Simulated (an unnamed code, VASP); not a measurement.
**One calculation of Fe2Pt, two programs**

```xyz
3
Lattice="2.7605 0.0000 0.0000 -1.3803 2.3907 0.0000 0.0000 0.0000 6.1851" Properties=species:S:1:pos:R:3 pbc="T T T"
Fe    0.0000    1.5938    4.0264
Fe    1.3803    0.7969    2.1587
Pt    0.0000    0.0000    0.0000
```

Alike in both runs: functional PBE; k mesh 12 × 12 × 4; occupations gaussian, width 0.1 eV; collinear spin.

The unnamed code relaxed the structure, and its values are those at the end. VASP's run is a single point on that final structure, the one shown.

|  | VASP | unnamed code |
| --- | --- | --- |
| version | VASP 6.6.1 | unnamed code |
| potentials or method | VASP PAW PBE potentials, release 64 (Fe, Pt) | scalar-relativistic, plane waves, PAW |
| plane-wave cutoff (eV) | 520 | 420 |
| valence electrons in the cell | 26 | 50 |

|  | VASP | unnamed code | unnamed code less VASP |
| --- | --- | --- | --- |
| gap on the k mesh at the Fermi level (eV) | none | none | - |
| pressure (GPa) | -0.1 | 0.3 | +0.42 |
| rms of the force components (eV/Å) | 0.018 | 0.002 | -0.0159 |
| net moment per atom (μB) | 1.98 | 1.98 | +0.004 |
| size of the moment on the site where the two differ most (μB) | 0.30 | 0.33 | +0.034 |

Site moments also hang on the region over which each program counts them. A gap of «none» marks a metal or a gap that the smearing closes. VASP's potentials hold 26 valence electrons a cell and the unnamed code's 50, so a difference there can come from the potentials and not from the codes.

Neither program's run includes spin-orbit coupling.

Run times:

|  | unnamed code | VASP |
| --- | --- | --- |
| wall time | 36 s | not given |
| run on | 2 threads | 1 core |
| processor | Intel Xeon Platinum 8488C (Sapphire Rapids) | Intel Xeon Platinum 8259CL (Skylake/Cascade Lake) |
| launch command | `dft run input.yaml --threads 2 --pin off --max-ram 5120MiB --backend cpu --events-out ev --progress --plain --runs-dir out` | `mpirun -np 1 vasp_std > vasp.out` |

Each time is that of a single run on a shared host, so it is rough. The unnamed code's time covers its whole relaxation, of 6 steps. The unnamed code was a development build.
